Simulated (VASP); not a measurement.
# Sb2Se3 (R-3m) in VASP: single point with PBE+D3(BJ)

Aim: the single point of Sb2Se3 with PBE+D3(BJ).

All numbers are computed with VASP 6.6.1; they aren't measurements. Logs are shortened: lines on timing, memory, paths and dates and some standing lists are left out, and cuts for length are marked.

**1. The cell of the first run**

The structure is trigonal, space group R-3m (No. 166). The conventional cell has a = 3.931 Å, b = 3.931 Å, c = 26.973 Å, α = 90.00°, β = 90.00°, γ = 120.00°. Sb (site symmetry 3m) has 6 Se at 2.76 to 2.92 Å within 3.6 Å. Se (site symmetry -3m) has 6 Sb at 2.92 Å and 12 Se at 3.93 to 4.09 Å within 4.1 Å. Se (site symmetry 3m) has 3 Sb at 2.76 Å and 3 Se at 3.15 Å within 3.6 Å.

**2. Single point, PBE+D3(BJ)**

The input, INCAR:

```
SYSTEM = Sb2Se3
PREC     = Accurate       ! precision mode
ENCUT    = 500            ! plane-wave cutoff, eV
EDIFF    = 1E-6           ! SCF threshold, eV
ISMEAR   = 0              ! smearing method
SIGMA    = 0.02           ! smearing width, eV
LREAL    = .False.        ! projectors in reciprocal space
LASPH    = .True.         ! aspherical terms in the spheres
NELM     = 120            ! most SCF steps
ALGO     = Normal         ! electronic algorithm
ISIF     = 2              ! what is computed and relaxed
LWAVE    = .False.        ! write WAVECAR
LCHARG   = .True.         ! write CHGCAR
GGA      = PE             ! functional
IVDW     = 12             ! dispersion correction
LELF     = .True.         ! ELF
LVHAR    = .True.       
NBANDS   = 22             ! bands
GGA_COMPAT= .False.
```

The input, KPOINTS:

```
regular mesh
0
Gamma
  10 10 10
  0 0 0
```

The input, POSCAR:

```
Sb2Se3
1.0
    1.9653888342     -1.1347177725      8.9910532616
    0.0000000000      2.2694355450      8.9910532616
   -1.9653888342     -1.1347177725      8.9910532616
Sb Se
2 3
Direct
    0.4012748313      0.4012748313      0.4012748313
    0.5987251687      0.5987251687      0.5987251687
    0.0000000000      0.0000000000      0.0000000000
    0.2071084888      0.2071084888      0.2071084888
    0.7928915112      0.7928915112      0.7928915112
```

Potentials or basis: VASP PAW PBE potentials, release 64 (Sb, Se).

On the command line:

```console
$ cat potpaw_PBE.64/Sb/POTCAR potpaw_PBE.64/Se/POTCAR > POTCAR
$ mpirun -np 1 vasp_std > vasp.out
```

OUTCAR:

```text
SYSTEM = Sb2Se3
   PREC = Accurate
   ENCUT = 500
   EDIFF = 1E-6
   ISMEAR = 0
   LREAL = .False.
   LASPH = .True.
   NELM = 120
   ISIF = 2
   GGA = PE
   IVDW = 12
 IVDW          = 12

 ion  position               nearest neighbor table
   1  0.401  0.401  0.401-   5 2.76   5 2.76   5 2.76   3 2.92   3 2.92   3 2.92
   2  0.599  0.599  0.599-   4 2.76   4 2.76   4 2.76   3 2.92   3 2.92   3 2.92
   3  0.000  0.000  0.000-   2 2.92   1 2.92   1 2.92   2 2.92   1 2.92   2 2.92
   4  0.207  0.207  0.207-   2 2.76   2 2.76   2 2.76
   5  0.793  0.793  0.793-   1 2.76   1 2.76   1 2.76

  LATTYP: Found a trigonal (rhomboedric) cell.
 ALAT       =     9.2730456942
 COS(alpha) =     0.9101574304

  Lattice vectors:

 A1 = (   1.9653888342,  -1.1347177725,   8.9910532616)
 A2 = (   0.0000000000,   2.2694355450,   8.9910532616)
 A3 = (  -1.9653888342,  -1.1347177725,   8.9910532616)

Analysis of symmetry for initial positions (statically):
=====================================================================
 Subroutine PRICEL returns:
 Original cell was already a primitive cell.

 Routine SETGRP: Setting up the symmetry group for a
 trigonal (rhombohedral) supercell.

 Subroutine GETGRP returns: Found 12 space group operations
 (whereof 12 operations were pure point group operations)
 out of a pool of 12 trial point group operations.

The static configuration has the point symmetry D_3d.

Analysis of symmetry for dynamics (positions and initial velocities):
=====================================================================
 Subroutine PRICEL returns:
 Original cell was already a primitive cell.

 Routine SETGRP: Setting up the symmetry group for a
 trigonal (rhombohedral) supercell.

 Subroutine GETGRP returns: Found 12 space group operations
 (whereof 12 operations were pure point group operations)
 out of a pool of 12 trial point group operations.

The dynamic configuration has the point symmetry D_3d.

 Subroutine INISYM returns: Found 12 space group operations
 (whereof 12 operations are pure point group operations),
 and found     1 'primitive' translations

----------------------------------------------------------------------------------------

                                     Primitive cell

  volume of cell :     120.3090

  direct lattice vectors                    reciprocal lattice vectors
     1.965388834 -1.134717772  8.991053262     0.254402585 -0.146879401  0.037073892
     0.000000000  2.269435545  8.991053262     0.000000000  0.293758802  0.037073892
    -1.965388834 -1.134717772  8.991053262    -0.254402585 -0.146879401  0.037073892

  length of vectors
     9.273045694  9.273045694  9.273045694     0.296089019  0.296089019  0.296089019

  position of ions in fractional coordinates (direct lattice)
     0.401274831  0.401274831  0.401274831
     0.598725169  0.598725169  0.598725169
     0.000000000  0.000000000  0.000000000
     0.207108489  0.207108489  0.207108489
     0.792891511  0.792891511  0.792891511

  ion indices of the primitive-cell ions
   primitive index   ion index
                 1           1
                 2           2
                 3           3
                 4           4
                 5           5

----------------------------------------------------------------------------------------

 KPOINTS: regular mesh

Automatic generation of k-mesh.
 Grid dimensions read from file:
 generate k-points for:   10   10   10

 Generating k-lattice:

  Cartesian coordinates                     Fractional coordinates (reciprocal lattice)
     0.025440259 -0.014687940  0.003707389     0.100000000 -0.000000000  0.000000000
     0.000000000  0.029375880  0.003707389    -0.000000000  0.100000000 -0.000000000
    -0.025440259 -0.014687940  0.003707389     0.000000000 -0.000000000  0.100000000

  Length of vectors
     0.029608902  0.029608902  0.029608902

  Shift w.r.t. Gamma in fractional coordinates (k-lattice)
     0.000000000  0.000000000  0.000000000

 Subroutine IBZKPT returns following result:
 ===========================================

 Found    116 irreducible k-points:

 Following reciprocal coordinates:
            Coordinates               Weight
  0.000000  0.000000  0.000000      1.000000
  0.100000  0.000000  0.000000      6.000000
  0.200000  0.000000  0.000000      6.000000
  0.300000 -0.000000 -0.000000      6.000000
  0.400000  0.000000  0.000000      6.000000
  0.500000  0.000000  0.000000      3.000000
[... 16 lines left out ...]
  0.300000  0.300000 -0.000000      6.000000
  0.400000  0.300000 -0.000000     12.000000
 [... further k-points ...]
   k-points           NKPTS =    116   k-points in BZ     NKDIM =    116   number of bands    NBANDS=     22
   number of dos      NEDOS =    301   number of ions     NIONS =      5
   total plane-waves  NPLWV = 343000
   dimension x,y,z NGX =    70 NGY =   70 NGZ =   70
   dimension x,y,z NGXF=   140 NGYF=  140 NGZF=  140
   ions per type =               2   3
   NGX,Y,Z   is equivalent  to a cutoff of  12.55, 12.55, 12.55 a.u.
   NGXF,Y,Z  is equivalent  to a cutoff of  25.10, 25.10, 25.10 a.u.
 SYSTEM =  Sb2Se3
   PREC   = accura    normal or accurate (medium, high low for compatibility)
   ISTART =      0    job   : 0-new  1-cont  2-samecut
   ICHARG =      2    charge: 1-file 2-atom 10-const
   ISPIN  =      1    spin polarized calculation?
   LNONCOLLINEAR =      F non collinear calculations
   LSORBIT =      F    spin-orbit coupling
   LASPH  =      T    aspherical Exc in radial PAW
   ENCUT  =  500.0 eV  36.75 Ry    6.06 a.u.  16.91 16.91 16.91*2*pi/ulx,y,z
   NELM   =    120;   NELMIN=  2; NELMDL= -5     # of ELM steps
   EDIFF  = 0.1E-05   stopping-criterion for ELM
   LREAL  =      F    real-space projection
   EDIFFG = 0.1E-04   stopping-criterion for IOM
   NSW    =      0    number of steps for IOM
   IBRION =     -1    ionic relax: 0-MD 1-quasi-New 2-CG
   NFREE  =      0    steps in history (QN), initial steepest desc. (CG)
   ISIF   =      2    stress and relaxation
   ISYM   =      2    0-nonsym 1-usesym 2-fastsym
   POTIM  = 0.5000    time-step for ionic-motion
   TEBEG  =    0.0;   TEEND  =   0.0 temperature during run
   PSTRESS=    0.0 pullay stress
   NELECT =      28.0000    total number of electrons
   NUPDOWN=      -1.0000    fix difference up-down
   EMIN   =  10.00;   EMAX   =-10.00  energy-range for DOS
   EFERMI =   0.00;   METHOD = LEGACY
   ISMEAR =     0;   SIGMA  =   0.02  broadening in eV -4-tet -1-fermi 0-gaus
   EFERMI_NEDOS =   21; number of points for ismear=-14 and -15
   IALGO  =     38    algorithm
   IMIX   =      4    mixing-type and parameters
     AMIX     =   0.40;   BMIX     =  1.00
     AMIX_MAG =   1.60;   BMIX_MAG =  1.00
  volume/ion in A,a.u.               =      24.06       162.38
  Fermi-wavevector in a.u.,A,eV,Ry     =   1.006997  1.902948 13.796888  1.014043
  Thomas-Fermi vector in A             =   2.139774
   LORBIT       =      0    0 simple, 1 ext, 2 COOP (PROOUT), +10 PAW based schemes
   GGA     = PE    functional components
   LHFCALC =     F    Hartree Fock is set to
   AEXX    =    0.0000 exact exchange contribution
   IVDW    =    12    specifies the selected vdW correction
   LEPSILON=     F    determine dielectric tensor
   LRPA    =     F    only Hartree local field effects (RPA)
 non-spin polarized calculation
 Gauss-broadening in eV      SIGMA  =   0.02
  energy-cutoff  :      500.00
  volume of cell :      120.31
 maximum number of plane-waves:      3077
 NGX is ok and might be reduce to    70

 number of electron      28.0000002 magnetization

 Free energy of the ion-electron system (eV)
  ---------------------------------------------------
  ext. energy  EPLUGINS =         0.00000000
  ---------------------------------------------------
  free energy    TOTEN  =       -19.66881457 eV

  energy without entropy =      -19.66881457  energy(sigma->0) =      -19.66881457

 E-fermi :   6.8944     XC(G=0):  -9.9711

 val. band max:        6.7451171034   @ k =   0.5000   0.2000   0.2000
 cond. band min:       7.0564117312   @ k =   0.5000   0.0000   0.0000
 fundamental gap:      0.3112946278
 Fermi energy:         6.8944078649

 k-point     1 :       0.0000    0.0000    0.0000
  band No.  band energies     occupation
      1      -8.7009      2.00000
      2      -7.4606      2.00000
      3      -7.3588      2.00000
      4      -2.3900      2.00000
      5      -1.4520      2.00000
      6       4.1199      2.00000
[... 14 lines left out ...]
     21      11.6446      0.00000
     22      12.8307      0.00000

 k-point     2 :       0.1000    0.0000    0.0000
  band No.  band energies     occupation
      1      -8.6022      2.00000
      2      -7.4210      2.00000
      3      -7.2525      2.00000
      4      -2.4264      2.00000
      5      -1.4945      2.00000
      6       3.0255      2.00000
[... 14 lines left out ...]
     21      11.4438      0.00000
     22      12.0166      0.00000

 k-point     3 :       0.2000    0.0000    0.0000
  band No.  band energies     occupation
      1      -8.3138      2.00000
      2      -7.2753      2.00000
      3      -6.9950      2.00000
      4      -2.5883      2.00000
      5      -1.6697      2.00000
      6       2.1669      2.00000
[... 14 lines left out ...]
     21      10.6290      0.00000
     22      12.1700      0.00000

 k-point     4 :       0.3000   -0.0000   -0.0000
  band No.  band energies     occupation
      1      -7.8645      2.00000
      2      -7.0505      2.00000
      3      -6.6840      2.00000
      4      -2.9420      2.00000
      5      -2.0364      2.00000
      6       0.9968      2.00000
[... 14 lines left out ...]
     21      11.1467      0.00000
     22      12.5602      0.00000

 k-point     5 :       0.4000    0.0000    0.0000
  band No.  band energies     occupation
      1      -7.3309      2.00000
      2      -6.8310      2.00000
      3      -6.5032      2.00000
      4      -3.2973      2.00000
      5      -2.5300      2.00000
      6       0.1573      2.00000
[... 14 lines left out ...]
     21      11.0567      0.00000
     22      12.1150      0.00000

 k-point     6 :       0.5000    0.0000    0.0000
  band No.  band energies     occupation
      1      -6.9890      2.00000
      2      -6.7081      2.00000
      3      -6.5785      2.00000
      4      -3.3803      2.00000
      5      -2.8291      2.00000
      6      -0.1415      2.00000
[... 14 lines left out ...]
     21      10.8105      0.00000
     22      12.0435      0.00000

 k-point     7 :       0.1000    0.1000    0.0000
  band No.  band energies     occupation
      1      -8.5976      2.00000
      2      -7.4841      2.00000
      3      -7.1897      2.00000
      4      -2.4547      2.00000
      5      -1.4704      2.00000
      6       3.0482      2.00000
[... 324 lines left out ...]
      6       0.1632      2.00000
[... 14 lines left out ...]
     21      11.1311      0.00000
     22      11.9502      0.00000

 k-point    21 :      -0.3000    0.2000    0.0000
  band No.  band energies     occupation
      1      -7.1464      2.00000
      2      -6.6211      2.00000
      3      -6.5082      2.00000
      4      -3.1940      2.00000
      5      -2.8872      2.00000
      6       0.3591      2.00000
[... 14 lines left out ...]
     21      10.9516      0.00000
     22      12.5616      0.00000

 k-point    22 :      -0.2000    0.2000    0.0000
  band No.  band energies     occupation
      1      -7.6338      2.00000
      2      -6.7593      2.00000
      3      -6.7048      2.00000
      4      -2.8558      2.00000
      5      -2.5439      2.00000
      6       0.9749      2.00000
[... 14 lines left out ...]
     21      11.1708      0.00000
     22      11.1749      0.00000

 k-point    23 :       0.3000    0.3000   -0.0000
  band No.  band energies     occupation
      1      -7.8369      2.00000
      2      -7.1525      2.00000
      3      -6.6098      2.00000
      4      -2.7624      2.00000
      5      -2.2555      2.00000
      6       0.6861      2.00000
[... 14 lines left out ...]
     21      10.3747      0.00000
     22      12.7027      0.00000

 k-point    24 :       0.4000    0.3000   -0.0000
  band No.  band energies     occupation
      1      -7.5109      2.00000
      2      -6.9745      2.00000
      3      -6.4933      2.00000
      4      -2.9848      2.00000
      5      -2.5194      2.00000
      6       0.3930      2.00000
[... 14 lines left out ...]
     21      10.8018      0.00000
     22      12.7399      0.00000

 [... further k-points ...]

------------------------ aborting loop because EDIFF is reached ----------------------------------------

 Edisp (eV)   -2.24831

 E8    (eV) :    -0.9833

  FORCE on cell =-STRESS in cart. coord.  units (eV):
  Direction    XX          YY          ZZ          XY          YZ          ZX
  --------------------------------------------------------------------------------------
  -------------------------------------------------------------------------------------
  Total       3.74570     3.74570     3.74814     0.00000    -0.00000    -0.00000
  in kB      49.88214    49.88214    49.91471     0.00000    -0.00000    -0.00000
  external pressure =       49.89 kB  Pullay stress =        0.00 kB

 VOLUME and BASIS-vectors are now :
 -----------------------------------------------------------------------------
  energy-cutoff  :      500.00
  volume of cell :      120.31
      direct lattice vectors                 reciprocal lattice vectors
     1.965388834 -1.134717772  8.991053262     0.254402585 -0.146879401  0.037073892
     0.000000000  2.269435545  8.991053262     0.000000000  0.293758802  0.037073892
    -1.965388834 -1.134717772  8.991053262    -0.254402585 -0.146879401  0.037073892

 POSITION                                       TOTAL-FORCE (eV/Angst)
 -----------------------------------------------------------------------------------
      0.00000      0.00000     10.82365         0.000000      0.000000     -0.032290
      0.00000      0.00000     16.14951         0.000000      0.000000      0.032290
      0.00000      0.00000      0.00000        -0.000000     -0.000000      0.000000
      0.00000      0.00000      5.58637         0.000000      0.000000     -0.022395
      0.00000      0.00000     21.38679         0.000000      0.000000      0.022395
 -----------------------------------------------------------------------------------
    total drift:                                0.000000     -0.000000     -0.000000

  FREE ENERGIE OF THE ION-ELECTRON SYSTEM (eV)
  ---------------------------------------------------
  free  energy   TOTEN  =       -21.9171216438 eV

  energy  without entropy=      -21.9171216438  energy(sigma->0) =      -21.91712164
```

Wall time 45 min (1 thread of Oxide Virtual Turin-like, shared host); peak memory 0.75 GiB.

What came out:

- Free energy: -21.9171 eV
- Pressure: 5.0 GPa
- Largest force: 0.032 eV/Å
- Band gap on the k mesh: 0.31 eV (least direct gap 0.36 eV)
- Dispersion energy per atom: -0.450 eV

Forces on the atoms (eV/Å):
```
Sb   0.000  0.000 -0.032
Sb   0.000  0.000  0.032
Se   0.000  0.000  0.000
Se   0.000  0.000 -0.022
Se   0.000  0.000  0.022
```

Levels at points of the mesh, in eV from the valence-band top:
| k point | band 11 | band 12 | band 13 | band 14 | band 15 | band 16 | band 17 | band 18 |
| --- | --- | --- | --- | --- | --- | --- | --- | --- |
| (0.00, 0.00, 0.00) | -2.50 | -1.82 | -1.82 | -0.08 | 0.46 | 0.64 | 0.64 | 2.03 |
| (0.50, 0.00, 0.00) | -3.83 | -3.28 | -1.83 | -0.36 | 0.31 | 0.99 | 2.60 | 2.95 |
| (0.50, 0.50, 0.00) | -2.66 | -2.65 | -2.41 | -1.02 | 0.58 | 1.54 | 2.12 | 2.90 |
| (0.50, 0.50, 0.50) | -2.14 | -2.14 | -1.24 | -0.86 | 0.93 | 1.17 | 1.17 | 1.80 |

Caveat: the cell stands under pressure; semilocal functionals underestimate gaps, and a narrow one can read as zero; spin-orbit coupling is left out, which moves the levels of the heavy elements.
